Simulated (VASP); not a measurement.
MoSe2: single point with PBE+D3(BJ)

System: MoSe2, a slab with vacuum.

```
Se Mo
1.0
     3.23800    0.00000    0.00000
    -1.61900    2.80419    0.00000
     0.00000    0.00000   32.68329
Se Mo
2 1
Cartesian
  0.0000 1.8695 14.6083
  0.0000 1.8695 18.0743
  0.0000 0.0000 16.3412
```

```json
{
  "Program": "VASP 6.6.1",
  "Task": "single point",
  "Functional": "PBE",
  "Dispersion": "D3(BJ)",
  "Potentials or basis": "VASP PAW PBE potentials, release 64 (Se, Mo_sv)",
  "Cutoff": "400 eV",
  "k mesh": "9 × 9 × 1",
  "Occupations": "gaussian, width 0.02 eV",
  "Spin": "no spin polarisation",
  "Dipole correction": "yes",
  "Further INCAR settings": "ALGO = Normal; EDIFF = 1e-06; NBANDS = 20; NELMDL = -8"
}
```

```
Largest force              : 0.620 eV/Å
Band gap on the k mesh     : 1.44 eV (least direct gap 1.74 eV)
Dispersion energy per atom : -0.352 eV
```

Forces in eV/Å, atoms in the order of the input:
```
Se   0.000  0.000  0.620
Se   0.000  0.000 -0.620
Mo   0.000  0.000  0.000
```

Levels at points of the mesh, in eV from the valence-band top:
| k point | band 10 | band 11 | band 12 | band 13 | band 14 | band 15 | band 16 | band 17 |
| --- | --- | --- | --- | --- | --- | --- | --- | --- |
| (0.00, 0.00, 0.00) | -1.85 | -0.87 | -0.87 | -0.66 | 2.98 | 2.98 | 3.12 | 3.12 |

It took 59 s on 1 thread of AMD EPYC 9R45 96-Core Processor (Zen 5), on a shared host, peak memory 0.32 GiB.
